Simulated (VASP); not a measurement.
# Na (P6_3/mmc) in VASP: notebook, part 2 of 2

VASP 6.6.1.

## Step 4: Single point, PBE (strain +0.050 along x and y, -0.050 along z)

Contents of INCAR:

```
PREC = Accurate ; ENCUT = 520
EDIFF = 1E-6 ; ISMEAR = 0
SIGMA = 0.15 ; LREAL = False
LASPH = True ; NELM = 100
ALGO = Fast ; ISIF = 2
LWAVE = False ; LCHARG = False
GGA = PE ; NBANDS = 14
```

Contents of KPOINTS:

```
regular mesh
0
Gamma
  15 15 8
```

Contents of POSCAR:

```
Na
1.0
    3.9553510475      0.0000000000      0.0000000000
   -1.9776755237      3.4254344880      0.0000000000
    0.0000000000      0.0000000000      5.8463000000
Na
2
Direct
    0.3333333333      0.6666666667      0.2500000000
    0.6666666667      0.3333333333      0.7500000000
```

Potentials or basis: VASP PAW PBE potentials, release 64 (Na_pv).

On the command line:

```bash
> cat potpaw_PBE.64/Na_pv/POTCAR > POTCAR
> mpirun -np 1 vasp_std > vasp.out
```

OUTCAR:

```text
PREC = Accurate
   ENCUT = 520
   EDIFF = 1E-6
   ISMEAR = 0
   LREAL = False
   LASPH = True
   NELM = 100
   ISIF = 2
   GGA = PE

 ion  position               nearest neighbor table
   1  0.333  0.667  0.250-
   2  0.667  0.333  0.750-

  LATTYP: Found a hexagonal cell.
 ALAT       =     3.9553510475
 C/A-ratio  =     1.4780736096

  Lattice vectors:

 A1 = (   3.9553510475,   0.0000000000,   0.0000000000)
 A2 = (  -1.9776755237,   3.4254344880,   0.0000000000)
 A3 = (   0.0000000000,   0.0000000000,   5.8463000000)

Analysis of symmetry for initial positions (statically):
=====================================================================
 Subroutine PRICEL returns:
 Original cell was already a primitive cell.

 Routine SETGRP: Setting up the symmetry group for a
 hexagonal supercell.

 Subroutine GETGRP returns: Found 24 space group operations
 (whereof 12 operations were pure point group operations)
 out of a pool of 24 trial point group operations.

The static configuration has the point symmetry D_3d.
 The point group associated with its full space group is D_6h.

Analysis of symmetry for dynamics (positions and initial velocities):
=====================================================================
 Subroutine PRICEL returns:
 Original cell was already a primitive cell.

 Routine SETGRP: Setting up the symmetry group for a
 hexagonal supercell.

 Subroutine GETGRP returns: Found 24 space group operations
 (whereof 12 operations were pure point group operations)
 out of a pool of 24 trial point group operations.

The dynamic configuration has the point symmetry D_3d.
 The point group associated with its full space group is D_6h.

 Subroutine INISYM returns: Found 24 space group operations
 (whereof 12 operations are pure point group operations),
 and found     1 'primitive' translations

----------------------------------------------------------------------------------------

                                     Primitive cell

  volume of cell :      79.2103

  direct lattice vectors                    reciprocal lattice vectors
     3.955351048  0.000000000  0.000000000     0.252822060  0.145966884  0.000000000
    -1.977675524  3.425434488  0.000000000     0.000000000  0.291933769  0.000000000
     0.000000000  0.000000000  5.846300000     0.000000000  0.000000000  0.171048355

  length of vectors
     3.955351048  3.955351047  5.846300000     0.291933769  0.291933769  0.171048355

  position of ions in fractional coordinates (direct lattice)
     0.333333333  0.666666667  0.250000000
     0.666666667  0.333333333  0.750000000

  ion indices of the primitive-cell ions
   primitive index   ion index
                 1           1
                 2           2

----------------------------------------------------------------------------------------

 KPOINTS: regular mesh

Automatic generation of k-mesh.
 Grid dimensions read from file:
 generate k-points for:   15   15    8

 Generating k-lattice:

[... 23 lines left out ...]
  0.333333  0.000000  0.000000      6.000000
[... 16 lines left out ...]
  0.333333  0.200000  0.000000     12.000000
  0.400000  0.200000  0.000000      6.000000
 [... further k-points ...]
   k-points           NKPTS =    135   k-points in BZ     NKDIM =    135   number of bands    NBANDS=     14
   number of dos      NEDOS =    301   number of ions     NIONS =      2
   total plane-waves  NPLWV =  43200
   dimension x,y,z NGX =    30 NGY =   30 NGZ =   48
   dimension x,y,z NGXF=    60 NGYF=   60 NGZF=   96
   ions per type =               2
   NGX,Y,Z   is equivalent  to a cutoff of  12.61, 12.61, 13.65 a.u.
   NGXF,Y,Z  is equivalent  to a cutoff of  25.22, 25.22, 27.30 a.u.
 SYSTEM =  unknown system
   PREC   = accura    normal or accurate (medium, high low for compatibility)
   ISTART =      0    job   : 0-new  1-cont  2-samecut
   ICHARG =      2    charge: 1-file 2-atom 10-const
   ISPIN  =      1    spin polarized calculation?
   LNONCOLLINEAR =      F non collinear calculations
   LSORBIT =      F    spin-orbit coupling
   LASPH  =      T    aspherical Exc in radial PAW
   ENCUT  =  520.0 eV  38.22 Ry    6.18 a.u.   7.35  7.35 10.87*2*pi/ulx,y,z
   NELM   =    100;   NELMIN=  2; NELMDL= -5     # of ELM steps
   EDIFF  = 0.1E-05   stopping-criterion for ELM
   LREAL  =      F    real-space projection
   EDIFFG = 0.1E-04   stopping-criterion for IOM
   NSW    =      0    number of steps for IOM
   IBRION =     -1    ionic relax: 0-MD 1-quasi-New 2-CG
   NFREE  =      0    steps in history (QN), initial steepest desc. (CG)
   ISIF   =      2    stress and relaxation
   ISYM   =      2    0-nonsym 1-usesym 2-fastsym
   POTIM  = 0.5000    time-step for ionic-motion
   TEBEG  =    0.0;   TEEND  =   0.0 temperature during run
   PSTRESS=    0.0 pullay stress
   NELECT =      14.0000    total number of electrons
   NUPDOWN=      -1.0000    fix difference up-down
   EMIN   =  10.00;   EMAX   =-10.00  energy-range for DOS
   EFERMI =   0.00;   METHOD = LEGACY
   ISMEAR =     0;   SIGMA  =   0.15  broadening in eV -4-tet -1-fermi 0-gaus
   EFERMI_NEDOS =   21; number of points for ismear=-14 and -15
   IALGO  =     68    algorithm
   IMIX   =      4    mixing-type and parameters
     AMIX     =   0.40;   BMIX     =  1.00
     AMIX_MAG =   1.60;   BMIX_MAG =  1.00
  volume/ion in A,a.u.               =      39.61       267.27
  Fermi-wavevector in a.u.,A,eV,Ry     =   0.918735  1.736157 11.484323  0.844074
  Thomas-Fermi vector in A             =   2.043850
   LORBIT       =      0    0 simple, 1 ext, 2 COOP (PROOUT), +10 PAW based schemes
   GGA     = PE    functional components
   LHFCALC =     F    Hartree Fock is set to
   AEXX    =    0.0000 exact exchange contribution
   IVDW    =     0    specifies the selected vdW correction
   LEPSILON=     F    determine dielectric tensor
   LRPA    =     F    only Hartree local field effects (RPA)
 non-spin polarized calculation
 RMM-DIIS sequential band-by-band and
 Gauss-broadening in eV      SIGMA  =   0.15
  energy-cutoff  :      520.00
  volume of cell :       79.21
 maximum number of plane-waves:      2169
 NGX is ok and might be reduce to    30

 number of electron      14.0000035 magnetization

 Free energy of the ion-electron system (eV)
  ---------------------------------------------------
  ext. energy  EPLUGINS =         0.00000000
  ---------------------------------------------------
  free energy    TOTEN  =        -2.60844444 eV

  energy without entropy =       -2.59841840  energy(sigma->0) =       -2.60343142

 E-fermi :   0.1513     XC(G=0):  -6.3308

 val. band max:        0.0834426555   @ k =   0.4000   0.0667   0.3750
 cond. band min:       0.1553254524   @ k =   0.3333   0.0000   0.3750
 fundamental gap:      0.0718827969
 Fermi energy:         0.1512851919

 k-point     1 :       0.0000    0.0000    0.0000
  band No.  band energies     occupation
      1     -24.8481      2.00000
      2     -24.8183      2.00000
      3     -24.8183      2.00000
      4     -24.8133      2.00000
      5     -24.8116      2.00000
      6     -24.8116      2.00000
      7      -2.9971      2.00000
      8       1.1627      0.00000
      9       1.6378      0.00000
     10       8.9939      0.00000
     11       8.9939      0.00000
     12       9.1655      0.00000
     13       9.1655      0.00000
     14       9.8606      0.00000
[... 377 lines left out ...]
      1     -24.8323      2.00000
      2     -24.8317      2.00000
      3     -24.8252      2.00000
      4     -24.8252      2.00000
      5     -24.8252      2.00000
      6     -24.8167      2.00000
      7       0.5719      0.00007
      8       0.6125      0.00001
      9       2.9826      0.00000
     10       4.4390      0.00000
     11       4.5214      0.00000
     12       5.0637      0.00000
     13       5.8451      0.00000
     14       6.8799      0.00000

 [... further k-points ...]

------------------------ aborting loop because EDIFF is reached ----------------------------------------

  FORCE on cell =-STRESS in cart. coord.  units (eV):
  Direction    XX          YY          ZZ          XY          YZ          ZX
  --------------------------------------------------------------------------------------
  -------------------------------------------------------------------------------------
  Total       -0.3281154     -0.3281154      0.0561730     -0.0000000     -0.0000000      0.0000000
  in kB       -6.6367487     -6.6367487      1.1362046     -0.0000000     -0.0000000      0.0000000
  external PRESSURE =      -4.0457643 kB  Pullay stress =       0.0000000 kB

 VOLUME and BASIS-vectors are now :
 -----------------------------------------------------------------------------
  energy-cutoff  :      520.00
  volume of cell :       79.21
      direct lattice vectors                 reciprocal lattice vectors
     3.955351048  0.000000000  0.000000000     0.252822060  0.145966884  0.000000000
    -1.977675524  3.425434488  0.000000000     0.000000000  0.291933769  0.000000000
     0.000000000  0.000000000  5.846300000     0.000000000  0.000000000  0.171048355

 POSITION                                       TOTAL-FORCE (eV/Angst)
 -----------------------------------------------------------------------------------
     -0.00000      2.28362      1.46158        -0.000000      0.000000     -0.000000
      1.97768      1.14181      4.38473         0.000000     -0.000000      0.000000
 -----------------------------------------------------------------------------------
    total drift:                               -0.000000      0.000000      0.000000

  FREE ENERGIE OF THE ION-ELECTRON SYSTEM (eV)
  ---------------------------------------------------
  free  energy   TOTEN  =        -2.6084444369 eV

  energy  without entropy=       -2.5984183955  energy(sigma->0) =       -2.60343142
```

stdout:

```text
POSCAR found type information on POSCAR Na
 POSCAR found :  1 types and       2 ions
 scaLAPACK will be used
 LDA part: xc-table for (Slater+PW92), standard interpolation
 POSCAR, INCAR and KPOINTS ok, starting setup
 FFT: planning ... GRIDC
 FFT: planning ... GRID_SOFT
 FFT: planning ... GRID
 WAVECAR not read
 entering main loop
```

It took 3 min on 1 thread of Oxide Virtual Turin-like, shared host; peak memory 0.23 GiB.

Results:

- Free energy: -2.6084 eV
- Pressure: -0.4 GPa
- Band gap on the k mesh: zero (bands 7 and 8 overlap by 3.86 eV)

Levels at points of the mesh, in eV from the Fermi level:
| k point | band 3 | band 4 | band 5 | band 6 | band 7 | band 8 | band 9 | band 10 | band 11 | band 12 |
| --- | --- | --- | --- | --- | --- | --- | --- | --- | --- | --- |
| (0.00, 0.00, 0.00) | -24.97 | -24.96 | -24.96 | -24.96 | -3.15 | 1.01 | 1.49 | 8.84 | 8.84 | 9.01 |
| (0.00, 0.00, 0.50) | -24.97 | -24.97 | -24.97 | -24.97 | -2.02 | -2.02 | 6.42 | 6.42 | 9.52 | 9.52 |

Caveat: the cell differs from its parent crystal (strain +0.050 along x and y, -0.050 along z).

## Step 5: Overview

```tsv
cell	further INCAR settings	gap on the mesh (eV)	pressure (GPa)
a = 3.767, b = 3.767, c = 6.308 Å, angles 90.0, 90.0, 120.0°, 2 atoms	ALGO = Fast; EDIFF = 1e-07; NBANDS = 14	none	-0.3
a = 3.767, b = 3.767, c = 6.462 Å, angles 90.0, 90.0, 120.0°, 2 atoms	ALGO = Fast; EDIFF = 1e-07; NBANDS = 14	none	-0.4
a = 3.955, b = 3.955, c = 5.846 Å, angles 90.0, 90.0, 120.0°, 2 atoms	ALGO = Fast; EDIFF = 1e-06; NBANDS = 14	none	-0.4
```

Alike in all rows: task single point; level PBE; potentials or basis VASP PAW PBE potentials, release 64 (Na_pv); no spin polarisation; k mesh 15 × 15 × 8; cutoff (eV) 520; smearing gaussian 0.15 eV.

Absolute energies hang on the potentials; compare differences alone.

The gap in the log of VASP goes by the Fermi energy; the results here count the filled bands.